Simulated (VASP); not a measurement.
Crystal: Zn2PbF.

```
Zn Pb F
1.0
     4.08608    0.00000    0.00000
     0.00000    4.08608    0.00000
     0.00000    0.00000    4.52466
Zn Pb F
2 1 1
Direct
  0.50000 0.50000 0.00000
  0.00000 0.00000 0.00000
  0.50000 0.50000 0.50000
  0.00000 0.00000 0.50000
```

The cell was generated, and may not be a known phase.

```yaml
Program: VASP 6.6.1
Task: relaxation of cell and atoms
Functional: PBE
Potentials_or_basis: VASP PAW PBE potentials, release 64 (Zn, Pb_d, F)
Cutoff: 600 eV
k_mesh: 4 × 4 × 4
Occupations: gaussian, width 0.1 eV
Spin: no spin polarisation
```

At the start: pressure 11.9 GPa; volume 18.89 Å³/atom.

Task: Where does the relaxation end?

Result: Over 5 steps the energy falls by 509.4 meV/atom and the volume is 19.94 Å³/atom (+5.6 %); space group P4/mmm (No. 123, to 0.1 Å) before and after.

Step by step:
| step | energy change (eV) | largest force (eV/Å) | pressure (GPa) | volume (Å³) |
| --- | --- | --- | --- | --- |
| 1 | 0.0000 | 0.0000 | 11.91 | 75.54 |
| 2 | -1.8028 | 0.0000 | -4.46 | 90.13 |
| 3 | -1.8010 | 0.0000 | -4.23 | 89.63 |
| 4 | -2.0075 | 0.0000 | -1.91 | 82.86 |
| 5 | -2.0375 | 0.0000 | -0.11 | 79.75 |

Final structure:
```
CELL_PARAMETERS angstrom
3.75649 0.00000 0.00000
0.00000 3.75649 0.00000
0.00000 0.00000 5.65163
ATOMIC_POSITIONS crystal
Zn 0.50000 0.50000 0.00000
Zn 0.00000 0.00000 0.00000
Pb 0.50000 0.50000 0.50000
F 0.00000 0.00000 0.50000
```

Caveat: the k points lie up to 0.42 Å⁻¹ apart in the final cell, too coarse for converged energies and pressures of a metal; a cell axis changed by over 15 % at a fixed basis, so the end point is rough.

Cost: the PBE cell relaxation behind this (4 atoms in its input) took 2.1 min (wall time) on one MPI rank of Intel Xeon 8481C. Launch command: `mpirun -np 1 vasp_std > vasp.out`. The host was shared, so the time is rough.
